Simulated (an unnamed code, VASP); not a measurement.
Two plane-wave programs on NbH

```
CELL_PARAMETERS angstrom
-1.60696 1.60696 1.98430
1.60696 -1.60696 1.98430
1.60696 1.60696 -1.98430
ATOMIC_POSITIONS crystal
Nb 0.00000 0.00000 0.00000
H 0.45050 0.45050 0.90099
```

Alike in both runs: task single point; functional PBEsol; k mesh 20 × 20 × 20; occupations gaussian, width 0.15 eV; no spin polarisation.

|  | VASP | unnamed code |
| --- | --- | --- |
| version | VASP 6.6.1 | unnamed code |
| potentials or method | VASP PAW PBE potentials, release 64 (Nb_sv, H), cutoff 520 eV | scalar-relativistic, plane waves, PAW |
| valence electrons in the cell | 14 | 14 |

VASP gave:

```
gap on the k mesh at the Fermi level (eV)                     : none
pressure (GPa)                                                : -6.9
traceless stress, the component that is largest in VASP (GPa) : -4.34
rms of the force components (eV/Å)                            : 0.080
```

Question: What did the unnamed code give for the same quantities?

Answer: gap on the k mesh at the Fermi level (eV): none; pressure (GPa): -6.5; traceless stress, the component that is largest in VASP (GPa): -4.33; rms of the force components (eV/Å): 0.082.

VASP's potentials were made for PBE, not for PBEsol. Atom by atom the forces differ by 0.001 eV/Å (rms over components). A gap of «none» marks a metal or a gap that the smearing closes. With one functional, cell and mesh, what is left measures potentials, basis and numerics.
